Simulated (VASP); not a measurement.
# RaH2 (Fm-3m) in VASP: notebook

The runs below take RaH2 through single point, with PBEsol.

All numbers are computed with VASP 6.6.1; they aren't measurements. Logs are shortened: lines on timing, memory, paths and dates and some standing lists are left out, and cuts for length are marked.

## (1) The cell of the first run

The structure is cubic, space group Fm-3m (No. 225). Conventional cell: a = 6.413 Å, b = 6.413 Å, c = 6.413 Å, α = 90.00°, β = 90.00°, γ = 90.00°. Ra (site symmetry m-3m) has 8 H at 2.78 Å within 3.7 Å. H (site symmetry -43m) has 4 Ra at 2.78 Å and 6 H at 3.21 Å within 3.7 Å.

## (2) Single point, PBEsol (21.98 Å³/atom)

Contents of INCAR:

```
ALGO = Normal
EDIFF = 1E-6
ENCUT = 500
GGA = PS
GGA_COMPAT = F
ISIF = 2
ISMEAR = 0
LASPH = T
LCHARG = T
LELF = T
LREAL = F
LVHAR = T
LWAVE = F
NBANDS = 13
NELM = 120
PREC = Accurate
SIGMA = 0.05
```

Contents of KPOINTS:

```
k-points
0
Gamma
  6 6 6
```

Contents of POSCAR:

```
RaH2
1.0
    0.0000000000      3.2064423300      3.2064423300
    3.2064423300      0.0000000000      3.2064423300
    3.2064423300      3.2064423300      0.0000000000
Ra H
1 2
Direct
    0.0000000000      0.0000000000      0.0000000000
    0.2500000000      0.2500000000      0.2500000000
    0.7500000000      0.7500000000      0.7500000000
```

Potentials or basis: VASP PAW PBE potentials, release 64 (Ra_sv, H).

On the command line:

```sh
> cat potpaw_PBE.64/Ra_sv/POTCAR potpaw_PBE.64/H/POTCAR > POTCAR
> mpirun -np 1 vasp_std > vasp.out
```

OUTCAR:

```text
EDIFF = 1E-6
   ENCUT = 500
   GGA = PS
   ISIF = 2
   ISMEAR = 0
   LASPH = T
   LREAL = F
   NELM = 120
   PREC = Accurate

 ion  position               nearest neighbor table
   1  0.000  0.000  0.000-
   2  0.250  0.250  0.250-
   3  0.750  0.750  0.750-

  LATTYP: Found a face centered cubic cell.
 ALAT       =     6.4128846600

  Lattice vectors:

 A1 = (   0.0000000000,   3.2064423300,   3.2064423300)
 A2 = (   3.2064423300,   0.0000000000,   3.2064423300)
 A3 = (   3.2064423300,   3.2064423300,   0.0000000000)

Analysis of symmetry for initial positions (statically):
=====================================================================
 Subroutine PRICEL returns:
 Original cell was already a primitive cell.

 Routine SETGRP: Setting up the symmetry group for a
 face centered cubic supercell.

 Subroutine GETGRP returns: Found 48 space group operations
 (whereof 48 operations were pure point group operations)
 out of a pool of 48 trial point group operations.

The static configuration has the point symmetry O_h .

Analysis of symmetry for dynamics (positions and initial velocities):
=====================================================================
 Subroutine PRICEL returns:
 Original cell was already a primitive cell.

 Routine SETGRP: Setting up the symmetry group for a
 face centered cubic supercell.

 Subroutine GETGRP returns: Found 48 space group operations
 (whereof 48 operations were pure point group operations)
 out of a pool of 48 trial point group operations.

The dynamic configuration has the point symmetry O_h .

 Subroutine INISYM returns: Found 48 space group operations
 (whereof 48 operations are pure point group operations),
 and found     1 'primitive' translations

----------------------------------------------------------------------------------------

                                     Primitive cell

  volume of cell :      65.9326

  direct lattice vectors                    reciprocal lattice vectors
     0.000000000  3.206442330  3.206442330    -0.155936065  0.155936065  0.155936065
     3.206442330  0.000000000  3.206442330     0.155936065 -0.155936065  0.155936065
     3.206442330  3.206442330  0.000000000     0.155936065  0.155936065 -0.155936065

  length of vectors
     4.534594230  4.534594230  4.534594230     0.270089188  0.270089188  0.270089188

  position of ions in fractional coordinates (direct lattice)
     0.000000000  0.000000000  0.000000000
     0.250000000  0.250000000  0.250000000
     0.750000000  0.750000000  0.750000000

  ion indices of the primitive-cell ions
   primitive index   ion index
                 1           1
                 2           2
                 3           3

----------------------------------------------------------------------------------------

 KPOINTS: k-points

Automatic generation of k-mesh.
 Grid dimensions read from file:
 generate k-points for:    6    6    6

 Generating k-lattice:

  Cartesian coordinates                     Fractional coordinates (reciprocal lattice)
    -0.025989344  0.025989344  0.025989344     0.166666667  0.000000000  0.000000000
     0.025989344 -0.025989344  0.025989344     0.000000000  0.166666667  0.000000000
     0.025989344  0.025989344 -0.025989344     0.000000000  0.000000000  0.166666667

  Length of vectors
     0.045014865  0.045014865  0.045014865

  Shift w.r.t. Gamma in fractional coordinates (k-lattice)
     0.000000000  0.000000000  0.000000000

 Subroutine IBZKPT returns following result:
 ===========================================

 Found     16 irreducible k-points:

 Following reciprocal coordinates:
            Coordinates               Weight
  0.000000  0.000000  0.000000      1.000000
  0.166667  0.000000  0.000000      8.000000
  0.333333  0.000000  0.000000      8.000000
  0.500000  0.000000  0.000000      4.000000
  0.166667  0.166667  0.000000      6.000000
  0.333333  0.166667  0.000000     24.000000
[... 8 lines left out ...]
 -0.333333  0.333333  0.166667     24.000000
 -0.333333  0.500000  0.166667     12.000000
   k-points           NKPTS =     16   k-points in BZ     NKDIM =     16   number of bands    NBANDS=     13
   number of dos      NEDOS =    301   number of ions     NIONS =      3
   total plane-waves  NPLWV =  46656
   dimension x,y,z NGX =    36 NGY =   36 NGZ =   36
   dimension x,y,z NGXF=    72 NGYF=   72 NGZF=   72
   ions per type =               1   2
   NGX,Y,Z   is equivalent  to a cutoff of  13.20, 13.20, 13.20 a.u.
   NGXF,Y,Z  is equivalent  to a cutoff of  26.40, 26.40, 26.40 a.u.
 SYSTEM =  unknown system
   PREC   = accura    normal or accurate (medium, high low for compatibility)
   ISTART =      0    job   : 0-new  1-cont  2-samecut
   ICHARG =      2    charge: 1-file 2-atom 10-const
   ISPIN  =      1    spin polarized calculation?
   LNONCOLLINEAR =      F non collinear calculations
   LSORBIT =      F    spin-orbit coupling
   LASPH  =      T    aspherical Exc in radial PAW
   ENCUT  =  500.0 eV  36.75 Ry    6.06 a.u.   8.27  8.27  8.27*2*pi/ulx,y,z
   NELM   =    120;   NELMIN=  2; NELMDL= -5     # of ELM steps
   EDIFF  = 0.1E-05   stopping-criterion for ELM
   LREAL  =      F    real-space projection
   EDIFFG = 0.1E-04   stopping-criterion for IOM
   NSW    =      0    number of steps for IOM
   IBRION =     -1    ionic relax: 0-MD 1-quasi-New 2-CG
   NFREE  =      0    steps in history (QN), initial steepest desc. (CG)
   ISIF   =      2    stress and relaxation
   ISYM   =      2    0-nonsym 1-usesym 2-fastsym
   POTIM  = 0.5000    time-step for ionic-motion
   TEBEG  =    0.0;   TEEND  =   0.0 temperature during run
   PSTRESS=    0.0 pullay stress
   NELECT =      12.0000    total number of electrons
   NUPDOWN=      -1.0000    fix difference up-down
   EMIN   =  10.00;   EMAX   =-10.00  energy-range for DOS
[... 5 lines left out ...]
     AMIX     =   0.40;   BMIX     =  1.00
     AMIX_MAG =   1.60;   BMIX_MAG =  1.00
  volume/ion in A,a.u.               =      21.98       148.31
  Fermi-wavevector in a.u.,A,eV,Ry     =   0.927759  1.753210 11.711033  0.860737
  Thomas-Fermi vector in A             =   2.053863
   LORBIT       =      0    0 simple, 1 ext, 2 COOP (PROOUT), +10 PAW based schemes
   GGA     = PS    functional components
   LHFCALC =     F    Hartree Fock is set to
   AEXX    =    0.0000 exact exchange contribution
   IVDW    =     0    specifies the selected vdW correction
   LEPSILON=     F    determine dielectric tensor
   LRPA    =     F    only Hartree local field effects (RPA)
 non-spin polarized calculation
 Gauss-broadening in eV      SIGMA  =   0.05
  energy-cutoff  :      500.00
  volume of cell :       65.93
 maximum number of plane-waves:      1687
 NGX is ok and might be reduce to    36
   NGX = 17   NGY = 17   NGZ = 17

 number of electron      12.0000000 magnetization

 Free energy of the ion-electron system (eV)
  ---------------------------------------------------
  ext. energy  EPLUGINS =         0.00000000
  ---------------------------------------------------
  free energy    TOTEN  =        -9.28283362 eV

  energy without entropy =       -9.28283362  energy(sigma->0) =       -9.28283362

 E-fermi :   1.3703     XC(G=0):  -8.1276

 val. band max:        1.0616589487   @ k =   0.0000   0.0000   0.0000
 cond. band min:       2.3846616961   @ k =   0.5000   0.5000   0.0000
 fundamental gap:      1.3230027474
 Fermi energy:         1.3702933971

 k-point     1 :       0.0000    0.0000    0.0000
  band No.  band energies     occupation
      1     -27.2330      2.00000
      2      -8.7048      2.00000
      3      -8.7048      2.00000
      4      -8.7048      2.00000
      5      -2.4607      2.00000
      6       1.0617      2.00000
      7       5.0037      0.00000
      8       5.0037      0.00000
      9       5.0037      0.00000
     10       7.3782      0.00000
     11       7.3782      0.00000
     12       8.7883      0.00000
     13       9.0434      0.00000

 k-point     2 :       0.1667    0.0000    0.0000
  band No.  band energies     occupation
      1     -27.2240      2.00000
      2      -8.9523      2.00000
      3      -8.7297      2.00000
      4      -8.7297      2.00000
      5      -1.9535      2.00000
      6       0.6248      2.00000
      7       5.2038      0.00000
      8       5.2038      0.00000
      9       5.9058      0.00000
     10       6.8987      0.00000
     11       6.8987      0.00000
     12       7.5600      0.00000
     13      10.0224      0.00000

 k-point     3 :       0.3333    0.0000    0.0000
  band No.  band energies     occupation
      1     -27.2058      2.00000
      2      -9.3762      2.00000
      3      -8.7786      2.00000
      4      -8.7786      2.00000
      5      -1.2601      2.00000
      6       0.5236      2.00000
      7       5.1758      0.00000
      8       5.1758      0.00000
      9       6.0687      0.00000
     10       7.3657      0.00000
     11       7.3657      0.00000
     12       8.6358      0.00000
     13      10.3767      0.00000

 k-point     4 :       0.5000    0.0000    0.0000
  band No.  band energies     occupation
      1     -27.1967      2.00000
      2      -9.5628      2.00000
      3      -8.8026      2.00000
      4      -8.8026      2.00000
      5      -1.2127      2.00000
      6       0.9691      2.00000
      7       5.0181      0.00000
      8       5.0181      0.00000
      9       6.0105      0.00000
     10       8.3111      0.00000
     11       8.8765      0.00000
     12       8.8765      0.00000
     13       9.1526      0.00000

 k-point     5 :       0.1667    0.1667    0.0000
  band No.  band energies     occupation
      1     -27.2210      2.00000
      2      -8.9627      2.00000
      3      -8.7729      2.00000
      4      -8.7729      2.00000
      5      -1.7500      2.00000
      6       0.4422      2.00000
      7       5.4153      0.00000
      8       5.4153      0.00000
      9       5.4835      0.00000
     10       6.2345      0.00000
     11       7.6398      0.00000
     12       8.6697      0.00000
     13       9.5558      0.00000
[... 129 lines left out ...]
 k-point    14 :       0.5000    0.3333    0.1667
  band No.  band energies     occupation
      1     -27.1938      2.00000
      2      -9.3741      2.00000
      3      -9.0458      2.00000
      4      -8.8717      2.00000
      5      -0.1804      2.00000
      6      -0.0940      2.00000
      7       3.7175      0.00000
      8       5.8991      0.00000
      9       6.7246      0.00000
     10       7.9845      0.00000
     11       8.9766      0.00000
     12       9.1770      0.00000
     13       9.8381      0.00000

 k-point    15 :      -0.3333    0.3333    0.1667
  band No.  band energies     occupation
      1     -27.1877      2.00000
      2      -9.3778      2.00000
      3      -9.1718      2.00000
      4      -8.9123      2.00000
      5      -0.2121      2.00000
      6       0.3355      2.00000
      7       3.6598      0.00000
      8       5.3459      0.00000
      9       7.0181      0.00000
     10       8.3484      0.00000
     11       9.0777      0.00000
     12       9.1768      0.00000
     13      10.5593      0.00000

 k-point    16 :      -0.3333    0.5000    0.1667
  band No.  band energies     occupation
      1     -27.1847      2.00000
      2      -9.4257      2.00000
      3      -9.1314      2.00000
      4      -8.9786      2.00000
      5      -0.2545      2.00000
      6       0.5675      2.00000
      7       3.0287      0.00000
      8       5.6297      0.00000
      9       8.1645      0.00000
     10       8.6262      0.00000
     11       9.2214      0.00000
     12       9.2335      0.00000
     13      10.6742      0.00000

------------------------ aborting loop because EDIFF is reached ----------------------------------------

  FORCE on cell =-STRESS in cart. coord.  units (eV):
  Direction    XX          YY          ZZ          XY          YZ          ZX
  --------------------------------------------------------------------------------------
  -------------------------------------------------------------------------------------
  Total        0.2081365      0.2081365      0.2081365      0.0000000      0.0000000      0.0000000
  in kB        5.0577630      5.0577630      5.0577630      0.0000000      0.0000000      0.0000000
  external PRESSURE =       5.0577630 kB  Pullay stress =       0.0000000 kB

 VOLUME and BASIS-vectors are now :
 -----------------------------------------------------------------------------
  energy-cutoff  :      500.00
  volume of cell :       65.93
      direct lattice vectors                 reciprocal lattice vectors
     0.000000000  3.206442330  3.206442330    -0.155936065  0.155936065  0.155936065
     3.206442330  0.000000000  3.206442330     0.155936065 -0.155936065  0.155936065
     3.206442330  3.206442330  0.000000000     0.155936065  0.155936065 -0.155936065

 POSITION                                       TOTAL-FORCE (eV/Angst)
 -----------------------------------------------------------------------------------
      0.00000      0.00000      0.00000         0.000000     -0.000000     -0.000000
      1.60322      1.60322      1.60322        -0.000000     -0.000000     -0.000000
      4.80966      4.80966      4.80966         0.000000      0.000000      0.000000
 -----------------------------------------------------------------------------------
    total drift:                               -0.000000      0.000000      0.000000

  FREE ENERGIE OF THE ION-ELECTRON SYSTEM (eV)
  ---------------------------------------------------
  free  energy   TOTEN  =        -9.2828336151 eV

  energy  without entropy=       -9.2828336151  energy(sigma->0) =       -9.28283362
```

It took 34 s on 1 thread of Intel Xeon Platinum 8488C (Sapphire Rapids), shared host; peak memory 0.21 GiB.

What came out:

```
Free energy            : -9.2828 eV
Pressure               : 0.5 GPa
Band gap on the k mesh : 1.32 eV (least direct gap 1.40 eV)
```

Levels at points of the mesh, in eV from the valence-band top:
| k point | band 4 | band 5 | band 6 | band 7 | band 8 | band 9 |
| --- | --- | --- | --- | --- | --- | --- |
| (0.00, 0.00, 0.00) | -9.77 | -3.52 | 0.00 | 3.94 | 3.94 | 3.94 |
| (0.50, 0.00, 0.00) | -9.86 | -2.27 | -0.09 | 3.96 | 3.96 | 4.95 |
| (0.50, 0.50, 0.00) | -10.03 | -1.73 | -0.08 | 1.32 | 6.90 | 6.90 |

Caveat: the PAW data sets were made with another functional, which shifts forces and pressure a little; spin-orbit coupling is left out, which moves the levels of the heavy elements. A k mesh can miss the band edges.

(Part 1 of 2 ends here.)
